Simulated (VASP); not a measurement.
# Cu2O (Pn-3m) in VASP: vibrations by perturbation theory with PBEsol

Aim: the vibrations by perturbation theory of Cu2O with PBEsol.

All numbers are computed with VASP 6.6.1; they aren't measurements. Logs are shortened: lines on timing, memory, paths and dates and some standing lists are left out, and cuts for length are marked.

### Step 1. The cell of the first run

The structure is cubic, space group Pn-3m (No. 224). Conventional cell: a = 4.222 Å, b = 4.222 Å, c = 4.222 Å, α = 90.00°, β = 90.00°, γ = 90.00°. Within 2.4 Å of Cu (site symmetry -3m) lie 2 O at 1.83 Å. Within 2.4 Å of O (site symmetry -43m) lie 4 Cu at 1.83 Å.

### Step 2. Vibrations by perturbation theory, PBEsol

INCAR

```
SYSTEM = Cu2O
ALGO = Normal
EDIFF = 1E-8
ENCUT = 600
GGA = PS
GGA_COMPAT = .FALSE.
IBRION = 8
ISIF = 2
ISMEAR = 0
LASPH = .TRUE.
LCHARG = .TRUE.
LREAL = .FALSE.
LWAVE = .FALSE.
NBANDS = 37
NELM = 120
NSW = 1
PREC = Accurate
SIGMA = 0.05
```

KPOINTS

```
k-points
0
G
  8 8 8
  0 0 0
```

POSCAR

```
Cu2O
1.0
    4.2223528011      0.0000000000      0.0000000000
    0.0000000000      4.2223528011      0.0000000000
    0.0000000000      0.0000000000      4.2223528011
Cu O
4 2
Direct
    0.2500000000      0.2500000000      0.2500000000
    0.2500000000      0.7500000000      0.7500000000
    0.7500000000      0.7500000000      0.2500000000
    0.7500000000      0.2500000000      0.7500000000
    0.0000000000      0.0000000000      0.0000000000
    0.5000000000      0.5000000000      0.5000000000
```

Potentials or basis: VASP PAW PBE potentials, release 64 (Cu, O).

Run with:

```sh
$ cat potpaw_PBE.64/Cu/POTCAR potpaw_PBE.64/O/POTCAR > POTCAR
$ mpirun -np 1 vasp_std > vasp.out
```

OUTCAR:

```text
SYSTEM = Cu2O
   EDIFF = 1E-8
   ENCUT = 600
   GGA = PS
   IBRION = 8
   ISIF = 2
   ISMEAR = 0
   LASPH = .TRUE.
   LREAL = .FALSE.
   NELM = 120
   NSW = 1
   PREC = Accurate

 ion  position               nearest neighbor table
   1  0.250  0.250  0.250-   5 1.83   6 1.83
   2  0.250  0.750  0.750-   5 1.83   6 1.83
   3  0.750  0.750  0.250-   5 1.83   6 1.83
   4  0.750  0.250  0.750-   5 1.83   6 1.83
   5  0.000  0.000  0.000-   1 1.83   2 1.83   3 1.83   4 1.83
   6  0.500  0.500  0.500-   1 1.83   2 1.83   3 1.83   4 1.83

  LATTYP: Found a simple cubic cell.
 ALAT       =     4.2223528011

  Lattice vectors:

 A1 = (   4.2223528011,   0.0000000000,   0.0000000000)
 A2 = (   0.0000000000,   4.2223528011,   0.0000000000)
 A3 = (   0.0000000000,   0.0000000000,   4.2223528011)

Analysis of symmetry for initial positions (statically):
=====================================================================
 Subroutine PRICEL returns:
 Original cell was already a primitive cell.

 Routine SETGRP: Setting up the symmetry group for a
 simple cubic supercell.
[... 1206 lines left out ...]
  --------------------------------------------------------------------------------
  x    -0.00000     0.00000     0.00000     0.00000   -17.18938     0.00000
  y     0.00000     0.00000     0.00000     0.00000     0.00000   -17.18938
  z     0.00000     0.00000    -0.00000   -17.18938     0.00000     0.00000

 SECOND DERIVATIVES (NOT SYMMETRIZED)
 ------------------------------------
               1X          1Y          1Z          2X          2Y          2Z          3X          3Y          3Z          4X          4Y          4Z          5X          5Y          5Z          6X          6Y          6Z
  1X   -10.212255   -8.650289   -8.650289   -0.474039    0.290481    0.290481    0.398813    0.665405   -0.290667    0.398813   -0.290667    0.665405    4.944334    3.992535    3.992535    4.944334    3.992535    3.992535
  1Y    -8.650289  -10.212255   -8.650289   -0.290667    0.398813    0.665405    0.665405    0.398813   -0.290667    0.290481   -0.474039    0.290481    3.992535    4.944334    3.992535    3.992535    4.944334    3.992535
  1Z    -8.650289   -8.650289  -10.212255   -0.290667    0.665405    0.398813    0.290481    0.290481   -0.474039    0.665405   -0.290667    0.398813    3.992535    3.992535    4.944334    3.992535    3.992535    4.944334
  2X    -0.474039   -0.290481   -0.290481  -10.212255    8.650289    8.650289    0.398813    0.290667   -0.665405    0.398813   -0.665405    0.290667    4.944334   -3.992535   -3.992535    4.944334   -3.992535   -3.992535
  2Y     0.290667    0.398813    0.665405    8.650289  -10.212255   -8.650289   -0.290481   -0.474039    0.290481   -0.665405    0.398813   -0.290667   -3.992535    4.944334    3.992535   -3.992535    4.944334    3.992535
  2Z     0.290667    0.665405    0.398813    8.650289   -8.650289  -10.212255   -0.665405   -0.290667    0.398813   -0.290481    0.290481   -0.474039   -3.992535    3.992535    4.944334   -3.992535    3.992535    4.944334
  3X     0.398813    0.665405    0.290667    0.398813   -0.290667   -0.665405  -10.212255   -8.650289    8.650289   -0.474039    0.290481   -0.290481    4.944334    3.992535   -3.992535    4.944334    3.992535   -3.992535
  3Y     0.665405    0.398813    0.290667    0.290481   -0.474039   -0.290481   -8.650289  -10.212255    8.650289   -0.290667    0.398813   -0.665405    3.992535    4.944334   -3.992535    3.992535    4.944334   -3.992535
  3Z    -0.290481   -0.290481   -0.474039   -0.665405    0.290667    0.398813    8.650289    8.650289  -10.212255    0.290667   -0.665405    0.398813   -3.992535   -3.992535    4.944334   -3.992535   -3.992535    4.944334
  4X     0.398813    0.290667    0.665405    0.398813   -0.665405   -0.290667   -0.474039   -0.290481    0.290481  -10.212255    8.650289   -8.650289    4.944334   -3.992535    3.992535    4.944334   -3.992535    3.992535
  4Y    -0.290481   -0.474039   -0.290481   -0.665405    0.398813    0.290667    0.290667    0.398813   -0.665405    8.650289  -10.212255    8.650289   -3.992535    4.944334   -3.992535   -3.992535    4.944334   -3.992535
  4Z     0.665405    0.290667    0.398813    0.290481   -0.290481   -0.474039   -0.290667   -0.665405    0.398813   -8.650289    8.650289  -10.212255    3.992535   -3.992535    4.944334    3.992535   -3.992535    4.944334
  5X     4.956145    3.993390    3.993390    4.956145   -3.993390   -3.993390    4.956145    3.993390   -3.993390    4.956145   -3.993390    3.993390  -18.485996   -0.000000    0.000000   -1.338584    0.000000    0.000000
  5Y     3.993390    4.956145    3.993390   -3.993390    4.956145    3.993390    3.993390    4.956145   -3.993390   -3.993390    4.956145   -3.993390   -0.000000  -18.485996    0.000000    0.000000   -1.338584   -0.000000
  5Z     3.993390    3.993390    4.956145   -3.993390    3.993390    4.956145   -3.993390   -3.993390    4.956145    3.993390   -3.993390    4.956145   -0.000000   -0.000000  -18.485996   -0.000000   -0.000000   -1.338584
  6X     4.956145    3.993390    3.993390    4.956145   -3.993390   -3.993390    4.956145    3.993390   -3.993390    4.956145   -3.993390    3.993390   -1.338584    0.000000    0.000000  -18.485996   -0.000000    0.000000
  6Y     3.993390    4.956145    3.993390   -3.993390    4.956145    3.993390    3.993390    4.956145   -3.993390   -3.993390    4.956145   -3.993390    0.000000   -1.338584   -0.000000   -0.000000  -18.485996    0.000000
  6Z     3.993390    3.993390    4.956145   -3.993390    3.993390    4.956145   -3.993390   -3.993390    4.956145    3.993390   -3.993390    4.956145   -0.000000   -0.000000   -1.338584   -0.000000   -0.000000  -18.485996

 Eigenvectors and eigenvalues of the dynamical matrix
 ----------------------------------------------------

   1 f  =   19.829884 THz   124.594834 2PiTHz  661.453721 cm-1    82.009772 meV
             X         Y         Z           dx          dy          dz
      1.055588  1.055588  1.055588    -0.162498   -0.141171   -0.139822
      1.055588  3.166765  3.166765    -0.146798    0.122773    0.124122
      3.166765  3.166765  1.055588    -0.162498   -0.141171    0.139822
      3.166765  1.055588  3.166765    -0.146798    0.122773   -0.124122
      0.000000  0.000000  0.000000     0.617041    0.036703   -0.000000
      2.111176  2.111176  2.111176     0.617041    0.036703    0.000000
[... 145 lines left out ...]
  18 f/i=    0.011650 THz     0.073199 2PiTHz    0.388603 cm-1     0.048181 meV
             X         Y         Z           dx          dy          dz
      1.055588  1.055588  1.055588     0.006990    0.024972    0.470593
      1.055588  3.166765  3.166765     0.008491    0.024995    0.470616
      3.166765  3.166765  1.055588     0.008413    0.026395    0.470694
      3.166765  1.055588  3.166765     0.007067    0.026419    0.470670
      0.000000  0.000000  0.000000     0.003870    0.012847    0.235304
      2.111176  2.111176  2.111176     0.003870    0.012847    0.235304

--------------------------------------------------------------------------------------------------------

 ELASTIC MODULI CONTR FROM IONIC RELAXATION (kBar)
 Direction    XX          YY          ZZ          XY          YZ          ZX
 --------------------------------------------------------------------------------
 XX          -0.0000     -0.0000      0.0000      0.0000     -0.0000      0.0000
 YY          -0.0000     -0.0000     -0.0000     -0.0000     -0.0000      0.0000
 ZZ           0.0000     -0.0000     -0.0000     -0.0000      0.0000      0.0000
 XY           0.0000     -0.0000     -0.0000   -733.4981      0.0000      0.0000
 YZ          -0.0000     -0.0000      0.0000      0.0000   -733.4981      0.0000
 ZX           0.0000      0.0000      0.0000      0.0000      0.0000   -733.4981
 --------------------------------------------------------------------------------
```

OSZICAR:

```text
N       E                     dE             d eps       ncg     rms          rms(c)
DAV:   1     0.565345007082E+03    0.56535E+03   -0.27427E+04  2590   0.269E+03
DAV:   2     0.659747457416E+02   -0.49937E+03   -0.47543E+03  2605   0.482E+02
DAV:   3    -0.295285746054E+02   -0.95503E+02   -0.90342E+02  3200   0.229E+02
DAV:   4    -0.362525522000E+02   -0.67240E+01   -0.66105E+01  3818   0.676E+01
[... 51 lines left out ...]
RMM:  14    -0.365989510444E+00    0.70058E-07    0.27936E-08 12510   0.645E-05    0.375E-06
RMM:  15    -0.365989483302E+00    0.27142E-07    0.25890E-08 13298   0.538E-05    0.151E-06
RMM:  16    -0.365989494766E+00   -0.11465E-07    0.24405E-08 12400   0.470E-05    0.366E-07
RMM:  17    -0.365989499540E+00   -0.47736E-08    0.23608E-08 12747   0.458E-05    0.846E-08
 Linear response finished
```

It took 37 min on 1 thread of Oxide Virtual Turin-like, shared host; peak memory 0.94 GiB.

What came out:

| Property | Result |
| --- | --- |
| Highest phonon frequency at Γ, LO-TO splitting left out | 661 cm⁻¹ |

Phonon frequencies in cm⁻¹ (negative: imaginary):
| q point | frequencies |
| --- | --- |
| (0.000, 0.000, 0.000) | 0 0 0 66 66 66 82 82 144 144 144 366 540 540 540 661 661 661 |
